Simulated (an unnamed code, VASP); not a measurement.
HfO2 in VASP and in the unnamed code

```
Hf O
1.0
     4.25934   -5.18570    5.21387
    -4.25934   -5.18570   -5.21387
     5.97666    5.18570   -5.21387
Hf O
16 32
Cartesian
  -3.0279 -4.9798 -4.1294
  2.0901 0.2059 -4.1294
  1.2314 -4.9798 1.0845
  2.0901 -4.9798 -4.1294
  4.3159 -2.3870 -3.6914
  3.4573 -2.3870 1.5224
  4.3159 2.7987 -3.6914
  -0.8021 -2.3870 -3.6914
  3.8866 -0.2059 -1.0845
  4.7453 -0.2059 -6.2984
  3.8866 -5.3916 -1.0845
  9.0046 -0.2059 -1.0845
  6.7787 -2.7987 -1.5224
  1.6607 -7.9844 -1.5224
  2.5194 -2.7987 -6.7363
  1.6607 -2.7987 -1.5224
  3.6015 -1.2544 -7.9246
  2.7429 -1.2544 -2.7107
  7.8609 -1.2544 -2.7107
  2.7429 -6.4401 -2.7107
  -1.4549 -3.8473 -5.1101
  3.6631 1.3384 -5.1101
  2.8045 -3.8473 0.1038
  3.6631 -3.8473 -5.1101
  3.2338 1.2544 -2.5032
  -1.8842 -3.9313 -2.5032
  3.2338 -3.9313 -2.5032
  2.3751 -3.9313 2.7107
  2.3135 -1.3384 -0.1038
  3.1722 -1.3384 -5.3176
  2.3135 -6.5241 -0.1038
  7.4315 -1.3384 -0.1038
  6.0587 -3.4661 -3.4062
  5.2001 -3.4661 1.8076
  6.0587 1.7196 -3.4062
  0.9407 -3.4661 -3.4062
  5.4653 -0.8733 -4.4146
  4.6066 -0.8733 0.7993
  5.4653 4.3124 -4.4146
  0.3473 -0.8733 -4.4146
  5.0359 -1.7196 -1.8076
  -0.0821 -6.9053 -1.8076
  0.7766 -1.7196 -7.0215
  -0.0821 -1.7196 -1.8076
  5.6294 -4.3124 -0.7993
  0.5114 -9.4981 -0.7993
  1.3701 -4.3124 -6.0132
  0.5114 -4.3124 -0.7993
```

Alike in both runs: task single point; functional PBE; k mesh 2 × 2 × 2; occupations gaussian, width 0.05 eV; no spin polarisation.

|  | VASP | unnamed code |
| --- | --- | --- |
| version | VASP 6.6.1 | unnamed code |
| potentials or method | VASP PAW PBE potentials, release 64 (Hf_pv, O) | scalar-relativistic, plane waves, PAW |
| plane-wave cutoff (eV) | 520 | 420 |
| valence electrons in the cell | 352 | 608 |

```tsv
	VASP	unnamed code	unnamed code less VASP
gap on the k mesh at the Fermi level (eV)	4.11	4.15	+0.041
rms of the force components (eV/Å)	0.169	0.187	+0.0179
```

Atom by atom the forces differ by 0.034 eV/Å (rms over components). VASP's potentials hold 352 valence electrons a cell and the unnamed code's 608, so a difference there can come from the potentials and not from the codes.

The k mesh is coarse, so the values compare programs but aren't converged. Neither program's run includes spin-orbit coupling.

Time and hardware:

|  | VASP | unnamed code |
| --- | --- | --- |
| wall time | not given | 18 s |
| run on | 4 cores (one MPI rank each) | 4 threads |
| processor | virtual AMD Turin | Intel Xeon Platinum 8488C (Sapphire Rapids) |
| launch command | `mpirun -np 4 vasp_std > vasp.out` | `dft run input.yaml --threads 4 --pin off --max-ram 10240MiB --backend cpu --events-out ev --progress --plain --runs-dir out` |

Each time is that of a single run on a host shared with other jobs, which can slow it. A run may also have computed things that aren't shown. The unnamed code was a development build.
